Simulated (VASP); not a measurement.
A run of VASP 6.6.1:

INCAR

```
ALGO     = Fast           # electronic algorithm
EDIFF    = 1E-6           # SCF threshold, eV
EDIFFG   = -0.01          # ionic threshold
ENCUT    = 600            # plane-wave cutoff, eV
GGA      = PE             # functional
IBRION   = 2              # ionic algorithm
ISIF     = 3              # what is computed and relaxed
ISMEAR   = 0              # smearing method
LASPH    = T              # aspherical terms in the spheres
LCHARG   = F              # write CHGCAR
LREAL    = F              # projectors in reciprocal space
LWAVE    = F              # write WAVECAR
NELM     = 80             # most SCF steps
NSW      = 100            # ionic steps
PREC     = Accurate       # precision mode
SIGMA    = 0.1            # smearing width, eV
```

File KPOINTS:

```
k-points
0
Gamma
  10 10 6
```

The input POSCAR:

```
YGa3Te
1.0
    3.9973683330      0.0000000000      0.0000000000
    0.0000000000      3.9973683330      0.0000000000
    0.0000000000      0.0000000000      7.7230835865
Y Ga Te
1 3 1
Direct
    0.0000000000      0.0000000000      0.9335161573
    0.5000000000      0.5000000000      0.1040094385
    0.0000000000      0.5000000000      0.3399173121
    0.5000000000      0.0000000000      0.3399173121
    0.5000000000      0.5000000000      0.7426397798
```

Potentials or basis: VASP PAW PBE potentials, release 64 (Y_sv, Ga_d, Te).

Run with:

```sh
$ cat potpaw_PBE.64/Y_sv/POTCAR potpaw_PBE.64/Ga_d/POTCAR potpaw_PBE.64/Te/POTCAR > POTCAR
$ mpirun -np 1 vasp_std > vasp.out
```

Hardware: 1 thread of Intel Xeon 8259CL, on a shared host.

Estimate the wall time of this run.

It took 75 min on 1 thread of Intel Xeon 8259CL, on a shared host, peak memory 0.59 GiB. Counts: scf iterations 193, k points 84, ion steps 22.
